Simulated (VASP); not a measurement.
# BAs (r_r2.b) in VASP: single point with r2SCAN+rVV10

Aim: the single point of BAs (r_r2.b) with r2SCAN+rVV10.

Program: VASP 6.6.1. These are calculated values, not measurements. Logs are shortened: lines on timing, memory, paths and dates and some standing lists are left out, and cuts for length are marked.

## 1. The cell of the first run

The cell holds a slab with vacuum, 2 atoms: a = 3.451 Å, b = 3.451 Å, c = 21.820 Å, α = 90.00°, β = 90.00°, γ = 120.00°.

## 2. Single point, r2SCAN+rVV10

File POSCAR:

```
BAs
1.0
    3.4506422843      0.0000000000      0.0000000000
   -1.7253211422      2.9883438775      0.0000000000
    0.0000000000      0.0000000000     21.8200000000
B As
1 1
Direct
    0.3333333333      0.6666666667      0.6805963902
    0.6666666667      0.3333333333      0.6805700390
```

File INCAR.step1:

```
ALGO = Normal
DIPOL = 0.5 0.5 0.681
EDIFF = 1E-5
ENCUT = 460
GGA = PE
GGA_COMPAT = F
IDIPOL = 3
ISMEAR = 0
LASPH = T
LCHARG = F
LDIPOL = T
LREAL = F
LWAVE = T
NBANDS = 11
NELM = 120
NELMDL = -8
PREC = Accurate
SIGMA = 0.04
```

File INCAR.step2:

```
ALGO = Normal
BPARAM = 11.95
CPARAM = 0.0093
DIPOL = 0.5 0.5 0.681
EDIFF = 1E-6
ENCUT = 460
GGA_COMPAT = F
IDIPOL = 3
ISIF = 2
ISMEAR = 0
ISTART = 1
IVDW_NL = 2
LASPH = T
LCHARG = F
LDIPOL = T
LMIXTAU = T
LREAL = F
LUSE_VDW = T
LWAVE = F
METAGGA = R2SCAN
NBANDS = 11
NELM = 120
PREC = Accurate
SIGMA = 0.04
```

File KPOINTS:

```
k-points
0
Gamma
  12 12 1
```

Potentials or basis: VASP PAW PBE potentials, release 64 (B, As).

Command:

```sh
$ cat potpaw_PBE.64/B/POTCAR potpaw_PBE.64/As/POTCAR > POTCAR
$ cp INCAR.step1 INCAR
$ mpirun -np 1 vasp_std > vasp.out
$ cp INCAR.step2 INCAR
$ mpirun -np 1 vasp_std > vasp.out
```

OUTCAR:

```text
BPARAM = 11.95
   EDIFF = 1E-6
   ENCUT = 460
   ISIF = 2
   ISMEAR = 0
   ISTART = 1
   IVDW_NL = 2
   LASPH = T
   LREAL = F
   METAGGA = R2SCAN
   NELM = 120
   PREC = Accurate

 ion  position               nearest neighbor table
   1  0.333  0.667  0.681-   2 1.99   2 1.99   2 1.99
   2  0.667  0.333  0.681-   1 1.99   1 1.99   1 1.99

  LATTYP: Found a hexagonal cell.
 ALAT       =     3.4506422843
 C/A-ratio  =     6.3234604466

  Lattice vectors:

 A1 = (   3.4506422843,   0.0000000000,   0.0000000000)
 A2 = (  -1.7253211422,   2.9883438775,   0.0000000000)
 A3 = (   0.0000000000,   0.0000000000,  21.8200000000)

Analysis of symmetry for initial positions (statically):
=====================================================================
 Subroutine PRICEL returns:
 Original cell was already a primitive cell.

 Routine SETGRP: Setting up the symmetry group for a
 hexagonal supercell.

 Subroutine GETGRP returns: Found  6 space group operations
 (whereof  6 operations were pure point group operations)
 out of a pool of 24 trial point group operations.

The static configuration has the point symmetry C_3v.

Analysis of symmetry for dynamics (positions and initial velocities):
=====================================================================
 Subroutine PRICEL returns:
 Original cell was already a primitive cell.

 Routine SETGRP: Setting up the symmetry group for a
 hexagonal supercell.

 Subroutine GETGRP returns: Found  6 space group operations
 (whereof  6 operations were pure point group operations)
 out of a pool of 24 trial point group operations.

The dynamic configuration has the point symmetry C_3v.

 Subroutine INISYM returns: Found  6 space group operations
 (whereof  6 operations are pure point group operations),
 and found     1 'primitive' translations

----------------------------------------------------------------------------------------

                                     Primitive cell

  volume of cell :     225.0014

  direct lattice vectors                    reciprocal lattice vectors
     3.450642284  0.000000000  0.000000000     0.289801120  0.167316755  0.000000000
    -1.725321142  2.988343878  0.000000000     0.000000000  0.334633510  0.000000000
     0.000000000  0.000000000 21.820000000     0.000000000  0.000000000  0.045829514

  length of vectors
     3.450642284  3.450642284 21.820000000     0.334633510  0.334633510  0.045829514

  position of ions in fractional coordinates (direct lattice)
     0.333333333  0.666666667  0.680596390
     0.666666667  0.333333333  0.680570039

  ion indices of the primitive-cell ions
   primitive index   ion index
                 1           1
                 2           2

----------------------------------------------------------------------------------------

 KPOINTS: k-points

Automatic generation of k-mesh.
 Grid dimensions read from file:
 generate k-points for:   12   12    1

 Generating k-lattice:

  Cartesian coordinates                     Fractional coordinates (reciprocal lattice)
     0.024150093  0.013943063  0.000000000     0.083333333 -0.000000000  0.000000000
     0.000000000  0.027886126  0.000000000     0.000000000  0.083333333  0.000000000
     0.000000000  0.000000000  0.045829514     0.000000000  0.000000000  1.000000000

  Length of vectors
     0.027886126  0.027886126  0.045829514

  Shift w.r.t. Gamma in fractional coordinates (k-lattice)
     0.000000000  0.000000000  0.000000000

 Subroutine IBZKPT returns following result:
 ===========================================

 Found     19 irreducible k-points:

 Following reciprocal coordinates:
            Coordinates               Weight
  0.000000  0.000000  0.000000      1.000000
  0.083333  0.000000  0.000000      6.000000
  0.166667  0.000000  0.000000      6.000000
  0.250000  0.000000  0.000000      6.000000
  0.333333 -0.000000  0.000000      6.000000
  0.416667 -0.000000  0.000000      6.000000
[... 11 lines left out ...]
  0.333333  0.250000  0.000000     12.000000
  0.333333  0.333333  0.000000      2.000000
   k-points           NKPTS =     19   k-points in BZ     NKDIM =     19   number of bands    NBANDS=     11
   number of dos      NEDOS =    301   number of ions     NIONS =      2
   total plane-waves  NPLWV =  92160
   dimension x,y,z NGX =    24 NGY =   24 NGZ =  160
   dimension x,y,z NGXF=    48 NGYF=   48 NGZF=  320
   ions per type =               1   1
   NGX,Y,Z   is equivalent  to a cutoff of  11.56, 11.56, 12.19 a.u.
   NGXF,Y,Z  is equivalent  to a cutoff of  23.13, 23.13, 24.38 a.u.
 SYSTEM =  unknown system
   PREC   = accura    normal or accurate (medium, high low for compatibility)
   ISTART =      1    job   : 0-new  1-cont  2-samecut
   ICHARG =      0    charge: 1-file 2-atom 10-const
   ISPIN  =      1    spin polarized calculation?
   LNONCOLLINEAR =      F non collinear calculations
   LSORBIT =      F    spin-orbit coupling
   LASPH  =      T    aspherical Exc in radial PAW
   ENCUT  =  460.0 eV  33.81 Ry    5.81 a.u.   6.03  6.03 38.16*2*pi/ulx,y,z
   NELM   =    120;   NELMIN=  2; NELMDL=  0     # of ELM steps
   EDIFF  = 0.1E-05   stopping-criterion for ELM
   LREAL  =      F    real-space projection
   EDIFFG = 0.1E-04   stopping-criterion for IOM
   NSW    =      0    number of steps for IOM
   IBRION =     -1    ionic relax: 0-MD 1-quasi-New 2-CG
   NFREE  =      0    steps in history (QN), initial steepest desc. (CG)
   ISIF   =      2    stress and relaxation
   ISYM   =      2    0-nonsym 1-usesym 2-fastsym
   POTIM  = 0.5000    time-step for ionic-motion
   TEBEG  =    0.0;   TEEND  =   0.0 temperature during run
   PSTRESS=    0.0 pullay stress
   NELECT =       8.0000    total number of electrons
   NUPDOWN=      -1.0000    fix difference up-down
   EMIN   =  10.00;   EMAX   =-10.00  energy-range for DOS
   EFERMI =   0.00;   METHOD = LEGACY
   ISMEAR =     0;   SIGMA  =   0.04  broadening in eV -4-tet -1-fermi 0-gaus
   EFERMI_NEDOS =   21; number of points for ismear=-14 and -15
   IALGO  =     38    algorithm
   IMIX   =      4    mixing-type and parameters
     AMIX     =   0.40;   BMIX     =  1.00
     AMIX_MAG =   1.60;   BMIX_MAG =  1.00
  volume/ion in A,a.u.               =     112.50       759.19
  Fermi-wavevector in a.u.,A,eV,Ry     =   0.538323  1.017283  3.942857  0.289792
  Thomas-Fermi vector in A             =   1.564500
   LORBIT       =      0    0 simple, 1 ext, 2 COOP (PROOUT), +10 PAW based schemes
   METAGGA = R2SCAN    functional components
   LHFCALC =     F    Hartree Fock is set to
   AEXX    =    0.0000 exact exchange contribution
   IVDW_NL    =     2    kernel type
   BPARAM     =11.9500
   IVDW    =     0    specifies the selected vdW correction
   LEPSILON=     F    determine dielectric tensor
   LRPA    =     F    only Hartree local field effects (RPA)
 non-spin polarized calculation
 Gauss-broadening in eV      SIGMA  =   0.04
  energy-cutoff  :      460.00
  volume of cell :      225.00
 maximum number of plane-waves:      5130
   NGX = 13   NGY = 13   NGZ = 77

 dipolmoment           0.000000      0.000000     -0.000004 electrons x Angstroem

 number of electron       7.9999999 magnetization

 dipolmoment           0.000000      0.000000      0.000005 electrons x Angstroem

 Free energy of the ion-electron system (eV)
  ---------------------------------------------------
  ext. energy  EPLUGINS =         0.00000000
  ---------------------------------------------------
  free energy    TOTEN  =       -21.05579106 eV

  energy without entropy =      -21.05579106  energy(sigma->0) =      -21.05579106

 E-fermi :  -3.7193     XC(G=0):  -1.9178

 val. band max:       -3.8870277115   @ k =   0.3333   0.3333   0.0000
 cond. band min:      -2.8564099112   @ k =   0.3333   0.3333   0.0000
 fundamental gap:      1.0306178003
 Fermi energy:        -3.7192609270

 k-point     1 :       0.0000    0.0000    0.0000
  band No.  band energies     occupation
      1     -18.0321      2.00000
      2      -7.7329      2.00000
      3      -5.4984      2.00000
      4      -5.4984      2.00000
      5      -0.4152      0.00000
      6       0.3742      0.00000
      7       1.0456      0.00000
      8       1.0456      0.00000
      9       1.3489      0.00000
     10       1.5083      0.00000
     11       2.3958      0.00000

 k-point     2 :       0.0833    0.0000    0.0000
  band No.  band energies     occupation
      1     -17.9349      2.00000
      2      -7.6233      2.00000
      3      -6.1663      2.00000
      4      -5.7050      2.00000
      5      -0.1252      0.00000
      6       0.4860      0.00000
      7       1.2469      0.00000
      8       1.4634      0.00000
      9       1.4655      0.00000
     10       1.6268      0.00000
     11       2.5057      0.00000

 k-point     3 :       0.1667    0.0000    0.0000
  band No.  band energies     occupation
      1     -17.6468      2.00000
      2      -7.5889      2.00000
      3      -7.2977      2.00000
      4      -6.1861      2.00000
      5      -0.2128      0.00000
      6       0.8090      0.00000
      7       1.7960      0.00000
      8       1.9690      0.00000
      9       2.3775      0.00000
     10       2.4720      0.00000
     11       2.5808      0.00000
[... 197 lines left out ...]
 k-point    18 :       0.3333    0.2500    0.0000
  band No.  band energies     occupation
      1     -15.2926      2.00000
      2     -12.0223      2.00000
      3      -9.5015      2.00000
      4      -4.3166      2.00000
      5      -2.4409      0.00000
      6       2.1981      0.00000
      7       3.2665      0.00000
      8       4.2911      0.00000
      9       4.9867      0.00000
     10       5.7989      0.00000
     11       5.8259      0.00000

 k-point    19 :       0.3333    0.3333    0.0000
  band No.  band energies     occupation
      1     -15.1087      2.00000
      2     -12.1131      2.00000
      3      -9.8414      2.00000
      4      -3.8870      2.00000
      5      -2.8564      0.00000
      6       2.9217      0.00000
      7       2.9752      0.00000
      8       4.9657      0.00000
      9       5.4680      0.00000
     10       6.1417      0.00000
     11       6.2905      0.00000

------------------------ aborting loop because EDIFF is reached ----------------------------------------

 vacuum level on the upper side and lower side of the slab       (xc-potential included)        -0.021        -0.051

  FORCE on cell =-STRESS in cart. coord.  units (eV):
  Direction    XX          YY          ZZ          XY          YZ          ZX
  --------------------------------------------------------------------------------------
  -------------------------------------------------------------------------------------
  Total       -2.4101076     -2.4101076     -0.0090887      0.0000000     -0.0000000      0.0000000
  in kB      -17.1617574    -17.1617574     -0.0647183      0.0000000     -0.0000000      0.0000000
  external PRESSURE =     -11.4627444 kB  Pullay stress =       0.0000000 kB

 VOLUME and BASIS-vectors are now :
 -----------------------------------------------------------------------------
  energy-cutoff  :      460.00
  volume of cell :      225.00
      direct lattice vectors                 reciprocal lattice vectors
     3.450642284  0.000000000  0.000000000     0.289801120  0.167316755  0.000000000
    -1.725321142  2.988343878  0.000000000     0.000000000  0.334633510  0.000000000
     0.000000000  0.000000000 21.820000000     0.000000000  0.000000000  0.045829514

 POSITION                                       TOTAL-FORCE (eV/Angst)
 -----------------------------------------------------------------------------------
     -0.00000      1.99223     14.85061        -0.000000      0.000000     -0.000881
      1.72532      0.99611     14.85004         0.000000     -0.000000      0.000881
 -----------------------------------------------------------------------------------
    total drift:                                0.000001     -0.000001     -0.000019

  FREE ENERGIE OF THE ION-ELECTRON SYSTEM (eV)
  ---------------------------------------------------
  free  energy   TOTEN  =       -21.0557910618 eV

  energy  without entropy=      -21.0557910618  energy(sigma->0) =      -21.05579106

 vacuum level on the upper side and lower side of the slab         1.318         1.306
```

Run time: 6.9 min. Hardware: 1 thread of Intel Xeon Platinum 8375C at 2.90GHz (Ice Lake), shared host; peak memory 0.65 GiB.

What came out:

```yaml
Free_energy: -21.0558 eV
Band_gap_on_the_k_mesh: 1.03 eV, direct
```

Caveat: the PAW data sets were made with another functional, which shifts forces and pressure a little.
